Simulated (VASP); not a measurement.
# As (Cmce) in VASP: electric field gradients with PBE+D3(BJ)

Aim: the electric field gradients of As with PBE+D3(BJ).

Everything below comes from runs of VASP 6.6.1. Logs are shortened: lines on timing, memory, paths and dates and some standing lists are left out, and cuts for length are marked.

### Step 1. The cell of the first run

It takes space group Cmce (No. 64, orthorhombic). The conventional cell has a = 3.729 Å, b = 10.844 Å, c = 4.288 Å, α = 90.00°, β = 90.00°, γ = 90.00°. Within 3.3 Å of As (site symmetry m) lie 5 As at 2.49 to 3.21 Å.

### Step 2. Electric field gradients, PBE+D3(BJ)

Contents of INCAR:

```
SYSTEM = As
PREC     = Accurate       ! precision mode
ENCUT    = 400            ! plane-wave cutoff, eV
EDIFF    = 1E-8           ! SCF threshold, eV
ISMEAR   = -1             ! smearing method
SIGMA    = 0.15           ! smearing width, eV
LREAL    = .FALSE.        ! projectors in reciprocal space
LASPH    = .TRUE.         ! aspherical terms in the spheres
NELM     = 120            ! most SCF steps
ALGO     = Normal         ! electronic algorithm
ISIF     = 2              ! what is computed and relaxed
LWAVE    = .FALSE.        ! write WAVECAR
LCHARG   = .FALSE.        ! write CHGCAR
GGA      = PE             ! functional
IVDW     = 12             ! dispersion correction
LEFG     = .TRUE.       
NBANDS   = 38             ! bands
GGA_COMPAT= .FALSE.
```

Contents of KPOINTS:

```
Automatic mesh
0
G
  12 12 10
  0 0 0
```

Contents of POSCAR:

```
As
1.0
    1.8643743148     -5.4219132809      0.0000000000
    1.8643743148      5.4219132809      0.0000000000
    0.0000000000      0.0000000000      4.2882141827
As
4
Direct
    0.1128210598      0.8871789402      0.0548461609
    0.6128210598      0.3871789402      0.4451538391
    0.8871789402      0.1128210598      0.9451538391
    0.3871789402      0.6128210598      0.5548461609
```

Potentials or basis: VASP PAW PBE potentials, release 64 (As_d).

Started as:

```bash
> cat potpaw_PBE.64/As_d/POTCAR > POTCAR
> mpirun -np 1 vasp_std > vasp.out
```

OUTCAR:

```text
SYSTEM = As
   PREC = Accurate
   ENCUT = 400
   EDIFF = 1E-8
   ISMEAR = -1
   LREAL = .FALSE.
   LASPH = .TRUE.
   NELM = 120
   ISIF = 2
   GGA = PE
   IVDW = 12
 IVDW          = 12

 ion  position               nearest neighbor table
   1  0.113  0.887  0.055-   3 2.49   2 2.51   2 2.51
   2  0.613  0.387  0.445-   4 2.49   1 2.51   1 2.51
   3  0.887  0.113  0.945-   1 2.49   4 2.51   4 2.51
   4  0.387  0.613  0.555-   2 2.49   3 2.51   3 2.51

  LATTYP: Found a base centered orthorhombic cell.
 ALAT       =     3.7287486296
 B/A-ratio  =     2.9081677632
 C/A-ratio  =     1.1500411019

  Lattice vectors:

 A1 = (   1.8643743148,  -5.4219132809,   0.0000000000)
 A2 = (   1.8643743148,   5.4219132809,   0.0000000000)
 A3 = (   0.0000000000,   0.0000000000,   4.2882141827)

Analysis of symmetry for initial positions (statically):
=====================================================================
 Subroutine PRICEL returns:
 Original cell was already a primitive cell.

 Routine SETGRP: Setting up the symmetry group for a
 base centered orthorhombic supercell.

 Subroutine GETGRP returns: Found  8 space group operations
 (whereof  4 operations were pure point group operations)
 out of a pool of  8 trial point group operations.

The static configuration has the point symmetry C_2h.
 The point group associated with its full space group is D_2h.

Analysis of symmetry for dynamics (positions and initial velocities):
=====================================================================
 Subroutine PRICEL returns:
 Original cell was already a primitive cell.

 Routine SETGRP: Setting up the symmetry group for a
 base centered orthorhombic supercell.

 Subroutine GETGRP returns: Found  8 space group operations
 (whereof  4 operations were pure point group operations)
 out of a pool of  8 trial point group operations.

The dynamic configuration has the point symmetry C_2h.
 The point group associated with its full space group is D_2h.

 Subroutine INISYM returns: Found  8 space group operations
 (whereof  4 operations are pure point group operations),
 and found     1 'primitive' translations

----------------------------------------------------------------------------------------

                                     Primitive cell

  volume of cell :      86.6946

  direct lattice vectors                    reciprocal lattice vectors
     1.864374315 -5.421913281  0.000000000     0.268186488 -0.092218369  0.000000000
     1.864374315  5.421913281  0.000000000     0.268186488  0.092218369  0.000000000
     0.000000000  0.000000000  4.288214183     0.000000000  0.000000000  0.233197307

  length of vectors
     5.733501130  5.733501130  4.288214183     0.283598695  0.283598695  0.233197307

  position of ions in fractional coordinates (direct lattice)
     0.112821060  0.887178940  0.054846161
     0.612821060  0.387178940  0.445153839
     0.887178940  0.112821060  0.945153839
     0.387178940  0.612821060  0.554846161

  ion indices of the primitive-cell ions
   primitive index   ion index
                 1           1
                 2           2
                 3           3
                 4           4

----------------------------------------------------------------------------------------

 KPOINTS: Automatic mesh

Automatic generation of k-mesh.
 Grid dimensions read from file:
 generate k-points for:   12   12   10

 Generating k-lattice:

  Cartesian coordinates                     Fractional coordinates (reciprocal lattice)
     0.022348874 -0.007684864  0.000000000     0.083333333 -0.000000000  0.000000000
     0.022348874  0.007684864  0.000000000    -0.000000000  0.083333333  0.000000000
[... 43 lines left out ...]
   dimension x,y,z NGX =    40 NGY =   40 NGZ =   28
   dimension x,y,z NGXF=    80 NGYF=   80 NGZF=   56
   ions per type =               4
   NGX,Y,Z   is equivalent  to a cutoff of  11.60, 11.60, 10.86 a.u.
   NGXF,Y,Z  is equivalent  to a cutoff of  23.20, 23.20, 21.71 a.u.
 SYSTEM =  As
   PREC   = accura    normal or accurate (medium, high low for compatibility)
   ISTART =      0    job   : 0-new  1-cont  2-samecut
   ICHARG =      2    charge: 1-file 2-atom 10-const
   ISPIN  =      1    spin polarized calculation?
   LNONCOLLINEAR =      F non collinear calculations
   LSORBIT =      F    spin-orbit coupling
   LASPH  =      T    aspherical Exc in radial PAW
   ENCUT  =  400.0 eV  29.40 Ry    5.42 a.u.   9.35  9.35  6.99*2*pi/ulx,y,z
   NELM   =    120;   NELMIN=  2; NELMDL= -5     # of ELM steps
   EDIFF  = 0.1E-07   stopping-criterion for ELM
   LREAL  =      F    real-space projection
   EDIFFG = 0.1E-06   stopping-criterion for IOM
   NSW    =      0    number of steps for IOM
   IBRION =     -1    ionic relax: 0-MD 1-quasi-New 2-CG
   NFREE  =      0    steps in history (QN), initial steepest desc. (CG)
   ISIF   =      2    stress and relaxation
   ISYM   =      2    0-nonsym 1-usesym 2-fastsym
   POTIM  = 0.5000    time-step for ionic-motion
   TEBEG  =    0.0;   TEEND  =   0.0 temperature during run
   PSTRESS=    0.0 pullay stress
   NELECT =      60.0000    total number of electrons
   NUPDOWN=      -1.0000    fix difference up-down
   EMIN   =  10.00;   EMAX   =-10.00  energy-range for DOS
   EFERMI =   0.00;   METHOD = LEGACY
   ISMEAR =    -1;   SIGMA  =   0.15  broadening in eV -4-tet -1-fermi 0-gaus
   EFERMI_NEDOS =   21; number of points for ismear=-14 and -15
   IALGO  =     38    algorithm
   IMIX   =      4    mixing-type and parameters
     AMIX     =   0.40;   BMIX     =  1.00
     AMIX_MAG =   1.60;   BMIX_MAG =  1.00
  volume/ion in A,a.u.               =      21.67       146.26
  Fermi-wavevector in a.u.,A,eV,Ry     =   1.448087  2.736487 28.530802  2.096955
  Thomas-Fermi vector in A             =   2.565968
   LORBIT       =      0    0 simple, 1 ext, 2 COOP (PROOUT), +10 PAW based schemes
   GGA     = PE    functional components
   LHFCALC =     F    Hartree Fock is set to
   AEXX    =    0.0000 exact exchange contribution
   IVDW    =    12    specifies the selected vdW correction
   LEPSILON=     F    determine dielectric tensor
   LRPA    =     F    only Hartree local field effects (RPA)
 non-spin polarized calculation
  energy-cutoff  :      400.00
  volume of cell :       86.69
 maximum number of plane-waves:      1594
 NGX is ok and might be reduce to    40

 number of electron      59.9999959 magnetization

 Free energy of the ion-electron system (eV)
  ---------------------------------------------------
  ext. energy  EPLUGINS =         0.00000000
  ---------------------------------------------------
  free energy    TOTEN  =       -18.56037026 eV

  energy without entropy =      -18.51918008  energy(sigma->0) =      -18.53977517

 E-fermi :   3.4492     XC(G=0): -10.6334

 val. band max:        3.4470567955   @ k =   0.5000   0.5000   0.1000
 cond. band min:       3.4557213287   @ k =   0.5000   0.5000   0.0000
 fundamental gap:      0.0086645332
 Fermi energy:         3.4492415752

 k-point     1 :       0.0000    0.0000    0.0000
  band No.  band energies     occupation
      1     -32.5689      2.00000
      2     -32.5672      2.00000
      3     -32.5473      2.00000
      4     -32.5222      2.00000
      5     -32.5175      2.00000
      6     -32.4892      2.00000
[... 973 lines left out ...]
     37       9.1712      0.00000
     38      10.6226      0.00000

 [... further k-points ...]

------------------------ aborting loop because EDIFF is reached ----------------------------------------

 Edisp (eV)   -1.66456

 E8    (eV) :    -0.7043

  FORCE on cell =-STRESS in cart. coord.  units (eV):
  Direction    XX          YY          ZZ          XY          YZ          ZX
  --------------------------------------------------------------------------------------
  -------------------------------------------------------------------------------------
  Total      -0.07860    -0.06510    -0.09241     0.00000     0.00000     0.00000
  in kB      -1.45253    -1.20308    -1.70780     0.00000     0.00000     0.00000
  external pressure =       -1.45 kB  Pullay stress =        0.00 kB

 VOLUME and BASIS-vectors are now :
 -----------------------------------------------------------------------------
  energy-cutoff  :      400.00
  volume of cell :       86.69
      direct lattice vectors                 reciprocal lattice vectors
     1.864374315 -5.421913281  0.000000000     0.268186488 -0.092218369  0.000000000
     1.864374315  5.421913281  0.000000000     0.268186488  0.092218369  0.000000000
     0.000000000  0.000000000  4.288214183     0.000000000  0.000000000  0.233197307

 POSITION                                       TOTAL-FORCE (eV/Angst)
 -----------------------------------------------------------------------------------
      1.86437      4.19850      0.23519         0.000000     -0.009439     -0.008154
      1.86437     -1.22341      1.90892         0.000000     -0.009439      0.008154
      1.86437     -4.19850      4.05302         0.000000      0.009439      0.008154
      1.86437      1.22341      2.37930         0.000000      0.009439     -0.008154
 -----------------------------------------------------------------------------------
    total drift:                                0.000000      0.000000      0.000000

  FREE ENERGIE OF THE ION-ELECTRON SYSTEM (eV)
  ---------------------------------------------------
  free  energy   TOTEN  =       -20.2249293207 eV

  energy  without entropy=      -20.1837391380  energy(sigma->0) =      -20.20433423

 Electric field gradients (V/A^2)
---------------------------------------------------------------------
 ion       V_xx      V_yy      V_zz      V_xy      V_xz      V_yz
---------------------------------------------------------------------
   1      43.304   -42.724    -0.580     0.000     0.000   -62.819
   2      43.304   -42.724    -0.580     0.000    -0.000    62.819
   3      43.304   -42.724    -0.580    -0.000     0.000   -62.819
   4      43.304   -42.724    -0.580     0.000    -0.000    62.819
---------------------------------------------------------------------

 Electric field gradients after diagonalization (V/A^2)
 (convention: |V_zz| > |V_xx| > |V_yy|)
----------------------------------------------------------------------
 ion       V_xx      V_yy      V_zz     asymmetry (V_yy - V_xx)/ V_zz
----------------------------------------------------------------------
   1      44.607    43.304   -87.911       0.015
   2      44.607    43.304   -87.911       0.015
   3      44.607    43.304   -87.911       0.015
   4      44.607    43.304   -87.911       0.015
----------------------------------------------------------------------

           NMR quadrupolar parameters

 Cq : quadrupolar parameter    Cq=e*Q*V_zz/h
 eta: asymmetry parameters     (V_yy - V_xx)/ V_zz
 Q  : nuclear electric quadrupole moment in mb (millibarn)
----------------------------------------------------------------------
 ion       Cq(MHz)       eta       Q (mb)
----------------------------------------------------------------------
   1      -0.213       0.015       1.000
   2      -0.213       0.015       1.000
   3      -0.213       0.015       1.000
   4      -0.213       0.015       1.000
----------------------------------------------------------------------
```

It took 6.1 min on 1 thread of Intel Xeon 6975P-C (Granite Rapids), shared host; peak memory 0.49 GiB.

What came out:

```
Free energy                             : -20.2249 eV
Pressure                                : -0.1 GPa
Largest force                           : 0.012 eV/Å
Band gap on the k mesh                  : zero (bands 30 and 31 overlap by 0.44 eV)
Largest electric field gradient by atom : As -87.9 V/Å²
Dispersion energy per atom              : -0.416 eV
```

Forces on the atoms (eV/Å):
```
As   0.000 -0.009 -0.008
As   0.000 -0.009  0.008
As   0.000  0.009  0.008
As   0.000  0.009 -0.008
```

Electric field gradients, principal values (V/Å²):
| atom | least | middle | greatest (by size) |
| --- | --- | --- | --- |
| 1 As | 43.304 | 44.607 | -87.911 |
| 2 As | 43.304 | 44.607 | -87.911 |
| 3 As | 43.304 | 44.607 | -87.911 |
| 4 As | 43.304 | 44.607 | -87.911 |

Caveat: without QUAD_EFG the Cq values of the log hold for a quadrupole moment of 1 mb, not for the nuclei.
